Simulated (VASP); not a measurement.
# W (Fm-3m) in VASP: further runs

The runs below take W through single point, with LDA.

Program: VASP 6.6.1. These are calculated values, not measurements. Logs are shortened: lines on timing, memory, paths and dates and some standing lists are left out, and cuts for length are marked.

### Step 1. The cell of the first run

The structure is cubic, space group Fm-3m (No. 225). The conventional cell has a = 3.973 Å, b = 3.973 Å, c = 3.973 Å, α = 90.00°, β = 90.00°, γ = 90.00°. Within 3.7 Å of W (site symmetry m-3m) lie 12 W at 2.81 Å.

This isn't the form of W at room conditions, which is bcc.

### Step 2. Single point, LDA

The input, INCAR:

```
SYSTEM = W
PREC     = Accurate       ! precision mode
ENCUT    = 500            ! plane-wave cutoff, eV
EDIFF    = 1E-6           ! SCF threshold, eV
ISMEAR   = 0              ! smearing method
SIGMA    = 0.1            ! smearing width, eV
LREAL    = .False.        ! projectors in reciprocal space
LASPH    = .True.         ! aspherical terms in the spheres
NELM     = 120            ! most SCF steps
ALGO     = Normal         ! electronic algorithm
ISIF     = 2              ! what is computed and relaxed
LWAVE    = .False.        ! write WAVECAR
LCHARG   = .False.        ! write CHGCAR
GGA      = CA             ! functional
NBANDS   = 13             ! bands
GGA_COMPAT= .False.
```

The input, KPOINTS:

```
Automatic mesh
0
Gamma
  18 18 18
  0 0 0
```

The input, POSCAR:

```
W
1.0
    0.0000000000      1.9862702909      1.9862702909
    1.9862702909      0.0000000000      1.9862702909
    1.9862702909      1.9862702909      0.0000000000
W
1
Direct
    0.0000000000      0.0000000000      0.0000000000
```

Potentials or basis: VASP PAW LDA potentials, release 64 (W_sv).

Command:

```console
$ cat potpaw_LDA.64/W_sv/POTCAR > POTCAR
$ mpirun -np 1 vasp_std > vasp.out
```

OUTCAR:

```text
SYSTEM = W
   PREC = Accurate
   ENCUT = 500
   EDIFF = 1E-6
   ISMEAR = 0
   LREAL = .False.
   LASPH = .True.
   NELM = 120
   ISIF = 2
   GGA = CA

 ion  position               nearest neighbor table
   1  0.000  0.000  0.000-

  LATTYP: Found a face centered cubic cell.
 ALAT       =     3.9725405818

  Lattice vectors:

 A1 = (   0.0000000000,   1.9862702909,   1.9862702909)
 A2 = (   1.9862702909,   0.0000000000,   1.9862702909)
 A3 = (   1.9862702909,   1.9862702909,   0.0000000000)

Analysis of symmetry for initial positions (statically):
=====================================================================
 Subroutine PRICEL returns:
 Original cell was already a primitive cell.

 Routine SETGRP: Setting up the symmetry group for a
 face centered cubic supercell.

 Subroutine GETGRP returns: Found 48 space group operations
 (whereof 48 operations were pure point group operations)
 out of a pool of 48 trial point group operations.

The static configuration has the point symmetry O_h .

Analysis of symmetry for dynamics (positions and initial velocities):
=====================================================================
 Subroutine PRICEL returns:
 Original cell was already a primitive cell.

 Routine SETGRP: Setting up the symmetry group for a
 face centered cubic supercell.

 Subroutine GETGRP returns: Found 48 space group operations
 (whereof 48 operations were pure point group operations)
 out of a pool of 48 trial point group operations.

The dynamic configuration has the point symmetry O_h .

 Subroutine INISYM returns: Found 48 space group operations
 (whereof 48 operations are pure point group operations),
 and found     1 'primitive' translations

----------------------------------------------------------------------------------------

                                     Primitive cell

  volume of cell :      15.6727

  direct lattice vectors                    reciprocal lattice vectors
     0.000000000  1.986270291  1.986270291    -0.251728077  0.251728077  0.251728077
     1.986270291  0.000000000  1.986270291     0.251728077 -0.251728077  0.251728077
     1.986270291  1.986270291  0.000000000     0.251728077  0.251728077 -0.251728077

  length of vectors
     2.809010384  2.809010384  2.809010384     0.436005818  0.436005818  0.436005818

  position of ions in fractional coordinates (direct lattice)
     0.000000000  0.000000000  0.000000000

  ion indices of the primitive-cell ions
   primitive index   ion index
                 1           1

----------------------------------------------------------------------------------------

 KPOINTS: Automatic mesh

Automatic generation of k-mesh.
 Grid dimensions read from file:
 generate k-points for:   18   18   18

 Generating k-lattice:

  Cartesian coordinates                     Fractional coordinates (reciprocal lattice)
    -0.013984893  0.013984893  0.013984893     0.055555556  0.000000000  0.000000000
     0.013984893 -0.013984893  0.013984893     0.000000000  0.055555556  0.000000000
     0.013984893  0.013984893 -0.013984893     0.000000000  0.000000000  0.055555556

  Length of vectors
     0.024222545  0.024222545  0.024222545

  Shift w.r.t. Gamma in fractional coordinates (k-lattice)
     0.000000000  0.000000000  0.000000000

 Subroutine IBZKPT returns following result:
 ===========================================

 Found    195 irreducible k-points:

 Following reciprocal coordinates:
            Coordinates               Weight
  0.000000  0.000000  0.000000      1.000000
  0.055556  0.000000  0.000000      8.000000
  0.111111  0.000000  0.000000      8.000000
  0.166667  0.000000  0.000000      8.000000
  0.222222  0.000000  0.000000      8.000000
  0.277778  0.000000  0.000000      8.000000
[... 16 lines left out ...]
 -0.277778  0.055556  0.000000     24.000000
 -0.222222  0.055556  0.000000     24.000000
 [... further k-points ...]
   k-points           NKPTS =    195   k-points in BZ     NKDIM =    195   number of bands    NBANDS=     13
   number of dos      NEDOS =    301   number of ions     NIONS =      1
   total plane-waves  NPLWV =   8000
   dimension x,y,z NGX =    20 NGY =   20 NGZ =   20
   dimension x,y,z NGXF=    40 NGYF=   40 NGZF=   40
   ions per type =               1
   NGX,Y,Z   is equivalent  to a cutoff of  11.84, 11.84, 11.84 a.u.
   NGXF,Y,Z  is equivalent  to a cutoff of  23.67, 23.67, 23.67 a.u.
 SYSTEM =  W
   PREC   = accura    normal or accurate (medium, high low for compatibility)
   ISTART =      0    job   : 0-new  1-cont  2-samecut
   ICHARG =      2    charge: 1-file 2-atom 10-const
   ISPIN  =      1    spin polarized calculation?
   LNONCOLLINEAR =      F non collinear calculations
   LSORBIT =      F    spin-orbit coupling
   LASPH  =      T    aspherical Exc in radial PAW
   ENCUT  =  500.0 eV  36.75 Ry    6.06 a.u.   5.12  5.12  5.12*2*pi/ulx,y,z
   NELM   =    120;   NELMIN=  2; NELMDL= -5     # of ELM steps
   EDIFF  = 0.1E-05   stopping-criterion for ELM
   LREAL  =      F    real-space projection
   EDIFFG = 0.1E-04   stopping-criterion for IOM
   NSW    =      0    number of steps for IOM
   IBRION =     -1    ionic relax: 0-MD 1-quasi-New 2-CG
   NFREE  =      0    steps in history (QN), initial steepest desc. (CG)
   ISIF   =      2    stress and relaxation
   ISYM   =      2    0-nonsym 1-usesym 2-fastsym
   POTIM  = 0.5000    time-step for ionic-motion
   TEBEG  =    0.0;   TEEND  =   0.0 temperature during run
   PSTRESS=    0.0 pullay stress
   NELECT =      14.0000    total number of electrons
   NUPDOWN=      -1.0000    fix difference up-down
   EMIN   =  10.00;   EMAX   =-10.00  energy-range for DOS
   EFERMI =   0.00;   METHOD = LEGACY
   ISMEAR =     0;   SIGMA  =   0.10  broadening in eV -4-tet -1-fermi 0-gaus
   EFERMI_NEDOS =   21; number of points for ismear=-14 and -15
   IALGO  =     38    algorithm
   IMIX   =      4    mixing-type and parameters
     AMIX     =   0.40;   BMIX     =  1.00
     AMIX_MAG =   1.60;   BMIX_MAG =  1.00
  volume/ion in A,a.u.               =      15.67       105.76
  Fermi-wavevector in a.u.,A,eV,Ry     =   1.576652  2.979440 33.821789  2.485831
  Thomas-Fermi vector in A             =   2.677453
   LORBIT       =      0    0 simple, 1 ext, 2 COOP (PROOUT), +10 PAW based schemes
   GGA     = CA    functional components
   LHFCALC =     F    Hartree Fock is set to
   AEXX    =    0.0000 exact exchange contribution
   IVDW    =     0    specifies the selected vdW correction
   LEPSILON=     F    determine dielectric tensor
   LRPA    =     F    only Hartree local field effects (RPA)
 non-spin polarized calculation
 Gauss-broadening in eV      SIGMA  =   0.10
  energy-cutoff  :      500.00
  volume of cell :       15.67
 maximum number of plane-waves:       411
   NGX = 11   NGY = 11   NGZ = 11

 number of electron      13.9999996 magnetization

 Free energy of the ion-electron system (eV)
  ---------------------------------------------------
  ext. energy  EPLUGINS =         0.00000000
  ---------------------------------------------------
  free energy    TOTEN  =       -13.61468575 eV

  energy without entropy =      -13.60921313  energy(sigma->0) =      -13.61194944

 E-fermi :  10.9820     XC(G=0): -13.8817

 val. band max:       10.9756804686   @ k =  -0.3333   0.1667   0.0556
 cond. band min:      11.0028352038   @ k =   0.2222   0.1111   0.0000
 fundamental gap:      0.0271547352
 Fermi energy:        10.9820291745

 k-point     1 :       0.0000    0.0000    0.0000
  band No.  band energies     occupation
      1     -62.1381      2.00000
      2     -25.9495      2.00000
      3     -25.9495      2.00000
      4     -25.9495      2.00000
      5       1.8682      2.00000
      6      10.3599      2.00000
      7      10.3599      2.00000
      8      10.3599      2.00000
      9      13.6608      0.00000
     10      13.6608      0.00000
     11      23.9316      0.00000
     12      29.3123      0.00000
     13      29.3123      0.00000

 k-point     2 :       0.0556    0.0000    0.0000
  band No.  band energies     occupation
      1     -62.1341      2.00000
      2     -25.9939      2.00000
      3     -25.9551      2.00000
      4     -25.9551      2.00000
      5       2.0129      2.00000
      6      10.2481      2.00000
      7      10.4281      2.00000
      8      10.4281      2.00000
      9      13.5959      0.00000
     10      13.5959      0.00000
     11      24.2228      0.00000
     12      28.6982      0.00000
     13      29.5839      0.00000

 k-point     3 :       0.1111    0.0000    0.0000
  band No.  band energies     occupation
      1     -62.1224      2.00000
      2     -26.1205      2.00000
      3     -25.9711      2.00000
      4     -25.9711      2.00000
      5       2.4298      2.00000
      6       9.9622      2.00000
      7      10.6055      2.00000
      8      10.6055      2.00000
      9      13.4496      0.00000
     10      13.4496      0.00000
     11      25.0012      0.00000
     12      27.5418      0.00000
     13      30.3709      0.00000
[... 305 lines left out ...]
 k-point    23 :      -0.2778    0.0556    0.0000
  band No.  band energies     occupation
      1     -62.0491      2.00000
      2     -26.8472      2.00000
      3     -26.1144      2.00000
      4     -26.0532      2.00000
      5       4.7983      2.00000
      6       9.4488      2.00000
      7      10.5773      2.00000
      8      10.7484      1.99905
      9      13.7516      0.00000
     10      14.9099      0.00000
     11      23.8140      0.00000
     12      28.2600      0.00000
     13      33.0919      0.00000

 k-point    24 :      -0.2222    0.0556    0.0000
  band No.  band energies     occupation
      1     -62.0720      2.00000
      2     -26.6216      2.00000
      3     -26.0819      2.00000
      4     -26.0210      2.00000
      5       4.1714      2.00000
      6       9.2650      2.00000
      7      10.7911      1.99308
      8      10.9415      1.43363
      9      13.1416      0.00000
     10      14.2484      0.00000
     11      24.6884      0.00000
     12      28.3751      0.00000
     13      32.6604      0.00000

 [... further k-points ...]

------------------------ aborting loop because EDIFF is reached ----------------------------------------

  FORCE on cell =-STRESS in cart. coord.  units (eV):
  Direction    XX          YY          ZZ          XY          YZ          ZX
  --------------------------------------------------------------------------------------
  -------------------------------------------------------------------------------------
  Total        0.1840006      0.1840006      0.1840006      0.0000000     -0.0000000      0.0000000
  in kB       18.8098229     18.8098229     18.8098229      0.0000000     -0.0000000      0.0000000
  external PRESSURE =      18.8098229 kB  Pullay stress =       0.0000000 kB

 VOLUME and BASIS-vectors are now :
 -----------------------------------------------------------------------------
  energy-cutoff  :      500.00
  volume of cell :       15.67
      direct lattice vectors                 reciprocal lattice vectors
     0.000000000  1.986270291  1.986270291    -0.251728077  0.251728077  0.251728077
     1.986270291  0.000000000  1.986270291     0.251728077 -0.251728077  0.251728077
     1.986270291  1.986270291  0.000000000     0.251728077  0.251728077 -0.251728077

 POSITION                                       TOTAL-FORCE (eV/Angst)
 -----------------------------------------------------------------------------------
      0.00000      0.00000      0.00000        -0.000000      0.000000     -0.000000
 -----------------------------------------------------------------------------------
    total drift:                                0.000000     -0.000000      0.000000

  FREE ENERGIE OF THE ION-ELECTRON SYSTEM (eV)
  ---------------------------------------------------
  free  energy   TOTEN  =       -13.6146857478 eV

  energy  without entropy=      -13.6092131331  energy(sigma->0) =      -13.61194944
```

Run time: 23 s. Hardware: 1 thread of Intel Xeon (Emerald Rapids), shared host; peak memory 0.15 GiB.

Results:

```
Free energy            : -13.6147 eV
Pressure               : 1.9 GPa
Band gap on the k mesh : zero (bands 7 and 8 overlap by 4.11 eV)
```

Caveat: spin-orbit coupling is left out, which moves the levels of the heavy elements.

### Step 3. Single point, LDA

This run uses another cell than the first one, of 15.31 Å³/atom.

The input, INCAR:

```
SYSTEM = W
ALGO = Normal
EDIFF = 1E-6
ENCUT = 500
GGA = CA
GGA_COMPAT = .FALSE.
ISIF = 2
ISMEAR = -1
LASPH = .TRUE.
LCHARG = .TRUE.
LELF = .TRUE.
LREAL = .FALSE.
LVHAR = .TRUE.
LWAVE = .FALSE.
NBANDS = 13
NELM = 120
PREC = Accurate
SIGMA = 0.15
```

The input, KPOINTS:

```
k-points
0
G
  20 20 20
  0 0 0
```

The input, POSCAR:

```
W
1.0
    0.0000000000      1.9709002701      1.9709002701
    1.9709002701      0.0000000000      1.9709002701
    1.9709002701      1.9709002701      0.0000000000
W
1
Direct
    0.0000000000      0.0000000000      0.0000000000
```

Potentials or basis: VASP PAW LDA potentials, release 64 (W_sv).

Command:

```console
$ cat potpaw_LDA.64/W_sv/POTCAR > POTCAR
$ mpirun -np 1 vasp_std > vasp.out
```

Run time: 31 s. Hardware: 1 thread of Intel Xeon 8481C, shared host; peak memory 0.16 GiB.

Results (log left out):

```yaml
Free_energy: -13.6398 eV
Pressure: 10.0 GPa
Band_gap_on_the_k_mesh: zero (bands 7 and 8 overlap by 4.30 eV)
```

Levels at points of the mesh, in eV from the Fermi level:
| k point | band 4 | band 5 | band 6 | band 7 | band 8 | band 9 | band 10 | band 11 |
| --- | --- | --- | --- | --- | --- | --- | --- | --- |
| (0.00, 0.00, 0.00) | -36.89 | -9.27 | -0.70 | -0.70 | -0.70 | 2.72 | 2.72 | 12.93 |
| (0.50, 0.00, 0.00) | -37.09 | -5.98 | -0.97 | -0.97 | 1.01 | 5.49 | 5.49 | 11.36 |
| (0.50, 0.50, 0.00) | -37.42 | -6.01 | -4.99 | 3.60 | 5.44 | 6.32 | 6.32 | 12.40 |

Caveat: the cell stands under pressure; spin-orbit coupling is left out, which moves the levels of the heavy elements.

(Continued in part 2 of 2.)

The gap in the log of VASP goes by the Fermi energy; the results here count the filled bands.